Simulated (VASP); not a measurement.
Wanted: the native input for a VASP 6.6.1 run.

| Property | Result |
| --- | --- |
| Task | single point |
| Functional | LDA |
| Potentials or basis | VASP PAW PBE potentials, release 64 (Yb) |
| Cutoff | 600 eV |
| k mesh | 7 × 7 × 7 |
| Occupations | methfessel-paxton, width 0.1 eV |
| Spin | no spin polarisation |
| Dipole correction | no |
| Further INCAR settings | ALGO = Normal; EDIFF = 1e-06; NBANDS = 18 |

The structure of Yb lies in POSCAR:

```
Yb
1.0
    0.0000000000      2.4552935932      2.4552935932
    2.4552935932      0.0000000000      2.4552935932
    2.4552935932      2.4552935932      0.0000000000
Yb
1
Direct
    0.0000000000      0.0000000000      0.0000000000
```

These files were run (other wordings do the same):

INCAR

```
PREC     = Accurate       # precision mode
ENCUT    = 600            # plane-wave cutoff, eV
EDIFF    = 1E-6           # SCF threshold, eV
ISMEAR   = 1              # smearing method
SIGMA    = 0.1            # smearing width, eV
LREAL    = F              # projectors in reciprocal space
LASPH    = T              # aspherical terms in the spheres
NELM     = 200            # most SCF steps
ALGO     = Normal         # electronic algorithm
ISIF     = 2              # what is computed and relaxed
LWAVE    = F              # write WAVECAR
LCHARG   = T              # write CHGCAR
GGA      = CA             # functional
LELF     = T              # ELF
LVHAR    = T            
NBANDS   = 18             # bands
GGA_COMPAT= F            
LMAXMIX  = 6              # l up to which the mixer works
```

KPOINTS

```
regular mesh
0
Gamma
  7 7 7
```

Potentials or basis: VASP PAW PBE potentials, release 64 (Yb).

Run with:

```sh
$ cat potpaw_PBE.64/Yb/POTCAR > POTCAR
$ mpirun -np 1 vasp_std > vasp.out
```

It gave:

```json
{"Pressure": "-0.3 GPa", "Band gap on the k mesh": "zero (bands 12 and 13 overlap by 0.05 eV)"}
```

Caveat: the PAW data sets were made with another functional, which shifts forces and pressure a little; spin-orbit coupling is left out, which moves the levels of the heavy elements.

It took 23 s on 1 thread of Intel Xeon 8481C, on a shared host, peak memory 0.16 GiB.
